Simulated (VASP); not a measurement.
Wanted: the native input for a VASP 6.6.1 run.

```yaml
Task: single point
Functional: PBEsol
Potentials_or_basis: VASP PAW PBE potentials, release 64 (K_sv, Mg, F)
Cutoff: 600 eV
k_mesh: 6 × 6 × 6
Occupations: gaussian, width 0.05 eV
Spin: no spin polarisation
Dipole_correction: no
Further_INCAR_settings: ALGO = Normal; EDIFF = 1e-06; NBANDS = 24
```

The structure of KMgF3 lies in POSCAR:

```
KMgF3
1.0
    3.9882139495     -0.0952815619     -0.0952815619
   -0.0952815619      3.9882139495     -0.0952815619
   -0.0952815619     -0.0952815619      3.9882139495
K Mg F
1 1 3
Direct
    0.5000000000      0.5000000000      0.5000000000
    0.0000000000      0.0000000000      0.0000000000
    0.5000000000      0.0000000000      0.0000000000
    0.0000000000      0.5000000000      0.0000000000
    0.0000000000      0.0000000000      0.5000000000
```

This cell differs from its parent crystal: ratio of the length along [111] to the lengths across it x 0.93, volume and fractional coordinates fixed.

The input as run:

INCAR

```
SYSTEM = KMgF3
  ALGO = Normal
  EDIFF = 1E-6
  ENCUT = 600
  GGA = PS
  GGA_COMPAT = .FALSE.
  ISIF = 2
  ISMEAR = 0
  LASPH = .TRUE.
  LCHARG = .TRUE.
  LELF = .TRUE.
  LREAL = .FALSE.
  LVHAR = .TRUE.
  LWAVE = .FALSE.
  NBANDS = 24
  NELM = 120
  PREC = Accurate
  SIGMA = 0.05
```

KPOINTS

```
k-points
0
G
  6 6 6
  0 0 0
```

Potentials or basis: VASP PAW PBE potentials, release 64 (K_sv, Mg, F).

Command:

```console
$ cat potpaw_PBE.64/K_sv/POTCAR potpaw_PBE.64/Mg/POTCAR potpaw_PBE.64/F/POTCAR > POTCAR
$ mpirun -np 1 vasp_std > vasp.out
```

Results of the run:

The pressure is -0.1 GPa and the band gap on the k mesh is 7.05 eV (least direct gap 7.25 eV).

Caveat: the PAW data sets were made with another functional, which shifts forces and pressure a little.

Wall time 68 s on 1 thread of Intel Xeon 8259CL, with other jobs on the host, peak memory 0.21 GiB.
